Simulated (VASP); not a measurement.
The system is TaN.

```
Ta N
1.0
     0.00000    2.21132    2.21132
     2.21132    0.00000    2.21132
     2.21132    2.21132    0.00000
Ta N
1 1
Direct
  0.50000 0.50000 0.50000
  0.00000 0.00000 0.00000
```

* Program: VASP 6.6.1
* Task: relaxation of cell and atoms
* Functional: PBEsol
* Potentials or basis: VASP PAW PBE potentials, release 64 (Ta_pv, N)
* Cutoff: 600 eV
* k mesh: 8 × 8 × 8
* Occupations: gaussian, width 0.1 eV
* Spin: no spin polarisation

At the start: pressure -9.7 GPa; volume 10.81 Å³/atom.

Question: Where does the relaxation end?

Answer: Over 3 steps the energy falls by 9.7 meV/atom and the volume is 10.51 Å³/atom (-2.8 %); space group Fm-3m (No. 225, to 0.1 Å) before and after.

Step by step:
```tsv
step	energy change (eV)	largest force (eV/Å)	pressure (GPa)	volume (Å³)
1	0.0000	0.0000	-9.72	21.63
2	0.0933	0.0000	28.05	19.64
3	-0.0194	0.0000	-0.24	21.02
```

Final structure:
```cif
data_structure
_symmetry_space_group_name_H-M 'P 1'
_symmetry_Int_Tables_number 1
_cell_length_a 3.0978
_cell_length_b 3.0978
_cell_length_c 3.0978
_cell_angle_alpha 60.000
_cell_angle_beta 60.000
_cell_angle_gamma 60.000
_cell_volume 21.02
loop_
_atom_site_label
_atom_site_type_symbol
_atom_site_fract_x
_atom_site_fract_y
_atom_site_fract_z
_atom_site_occupancy
Ta1 Ta 0.50000 0.50000 0.50000 1
N1 N 0.00000 0.00000 0.00000 1
```

Caveat: the highest band is partly filled, so the run has too few bands; the PAW data sets were made with another functional, which shifts forces and pressure a little.

The PBEsol cell relaxation behind this (2 atoms in its input) took 56 s (wall time) on one MPI rank of Intel Xeon 8481C. The command was `mpirun -np 1 vasp_std > vasp.out`. The host was shared with other jobs, which can slow a run.
